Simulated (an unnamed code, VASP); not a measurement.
SnO in VASP and in the unnamed code

```
CELL_PARAMETERS angstrom
-2.69046 2.69048 0.00000
-2.69046 -2.69048 0.00000
0.00000 0.00000 9.74482
ATOMIC_POSITIONS crystal
Sn 0.00081 0.99919 0.66456
Sn 0.99919 0.00081 0.17739
Sn 0.49919 0.50081 0.91524
Sn 0.50081 0.49919 0.42807
O 0.99922 0.50078 0.05914
O 0.00078 0.49922 0.54632
O 0.49922 0.00078 0.05914
O 0.50078 0.99922 0.54632
```

Alike in both runs: task single point; functional PBEsol; k mesh 10 × 10 × 4; occupations gaussian, width 0.15 eV; no spin polarisation.

```csv
,VASP,unnamed code
version,VASP 6.6.1,unnamed code
potentials or method,"VASP PAW PBE potentials, release 64 (Sn_d, O)","scalar-relativistic, plane waves, PAW"
plane-wave cutoff (eV),520,420
valence electrons in the cell,80,80
```

|  | VASP | unnamed code | unnamed code less VASP |
| --- | --- | --- | --- |
| gap on the k mesh at the Fermi level (eV) | none | none | - |
| pressure (GPa) | -3.3 | -3.5 | -0.17 |
| traceless stress, the component that is largest in VASP (GPa) | -2.38 | -2.40 | -0.023 |
| rms of the force components (eV/Å) | 0.679 | 0.689 | +0.0099 |

VASP's potentials were made for PBE, not for PBEsol. Atom by atom the forces differ by 0.030 eV/Å (rms over components). A gap of «none» marks a metal or a gap that the smearing closes. The functional is the same, so the differences come from potentials, cutoffs and numerics.

How long it took:

|  | VASP | unnamed code |
| --- | --- | --- |
| wall time | not given | 71 s |
| run on | 1 core | 2 threads |
| processor | Intel Xeon Platinum 8488C (Sapphire Rapids) | AMD EPYC (Zen 3) |
| launch command | `mpirun -np 1 vasp_std > vasp.out` | `dft run input.yaml --threads 2 --pin off --max-ram 5120MiB --backend cpu --events-out ev --progress --plain --runs-dir out` |

Each run was timed once on a host shared with other jobs, which can slow it. A run may also have computed things that aren't shown. The unnamed code was a development build. These times show the scale of the cost.
